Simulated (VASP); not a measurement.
Al2Ru, 12 atoms in the cell. It takes space group P4/nmm (No. 129, tetragonal). Conventional cell: a = 3.121 Å, b = 3.121 Å, c = 17.096 Å, α = 90.00°, β = 90.00°, γ = 90.00°. Al (site symmetry 4mm) has 5 Ru at 2.58 to 2.87 Å and 9 Al at 2.68 to 3.12 Å within 3.4 Å. Within 3.4 Å of Al (site symmetry 4mm) lie 5 Ru at 2.58 to 2.87 Å and 9 Al at 2.68 to 3.12 Å. Within 3.4 Å of Al (site symmetry 4mm) lie 5 Ru at 2.58 to 3.12 Å and 9 Al at 2.68 to 3.12 Å. Within 3.4 Å of Al (site symmetry 4mm) lie 5 Ru at 2.58 to 2.87 Å and 9 Al at 2.68 to 3.12 Å. Ru (site symmetry 4mm) has 10 Al at 2.58 to 2.87 Å and 4 Ru at 3.12 Å within 3.4 Å. Ru (site symmetry 4mm) has 10 Al at 2.58 to 3.12 Å and 4 Ru at 3.12 Å within 3.4 Å.  This cell differs from its parent crystal: the distance across one plane changed.

```yaml
Program: VASP 6.6.1
Task: single point
Functional: PBEsol
Potentials_or_basis: VASP PAW PBE potentials, release 64 (Al, Ru_pv)
Cutoff: 520 eV
k_mesh: 15 × 15 × 3
Occupations: gaussian, width 0.15 eV
Spin: no spin polarisation
Dipole_correction: no
Further_INCAR_settings: ALGO = Fast; EDIFF = 1e-06; NBANDS = 52
```

Potentials or basis: VASP PAW PBE potentials, release 64 (Al, Ru_pv).

The run is started by

```console
$ cat potpaw_PBE.64/Al/POTCAR potpaw_PBE.64/Ru_pv/POTCAR > POTCAR
$ mpirun -np 1 vasp_std > vasp.out
```

Hardware: 1 thread of Oxide Virtual Turin-like Processor (shared host).

Task: How long does it take, and how much memory?

Result: Run time: 15 min on 1 thread of Oxide Virtual Turin-like Processor, with other jobs on the host, peak memory 0.52 GiB. Counts: scf iterations 17, k points 72.
